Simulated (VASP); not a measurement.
Runs of VASP 6.6.1 on Hf. The structure is that of space group Im-3m (No. 229), or close to it. The cells are those of the table. This isn't the form of Hf at room conditions, which is hcp.

```tsv
cell	k mesh	gap on the mesh (eV)	pressure (GPa)
a = 2.897 Å, angles 109.5°, 1 atom	18 × 18 × 18	none	(b)
a = 2.759 Å, angles 109.5°, 1 atom	20 × 20 × 20	none	45.2
a = 2.709 Å, angles 109.5°, 1 atom	20 × 20 × 20	none	58.7
a = 2.605 Å, angles 109.5°, 1 atom	20 × 20 × 20	none	(a)
a = 2.940 Å, angles 109.5°, 1 atom	18 × 18 × 18	none	10.0
```

Alike in all rows: task single point; level PBEsol; potentials or basis VASP PAW PBE potentials, release 64 (Hf_pv); no spin polarisation; cutoff (eV) 500; smearing gaussian 0.05 eV.

Estimate the missing entries.

(a) 100.4; (b) 16.1.

Caveats: the cell stands under pressure; the PAW data sets were made with another functional, which shifts forces and pressure a little; spin-orbit coupling is left out, which moves the levels of the heavy elements.

A k mesh can miss the band edges, and the runs leave out spin-orbit coupling on Hf.

A gap of «none» marks levels without a gap at the run's occupations.

Time and hardware: 5 timed runs behind this (PBEsol single point) took 15 to 28 s of wall time each (median 18 s), on one MPI rank of Intel Xeon 8481C. Launch command: `mpirun -np 1 vasp_std > vasp.out`. The hosts were shared, so the times are rough.
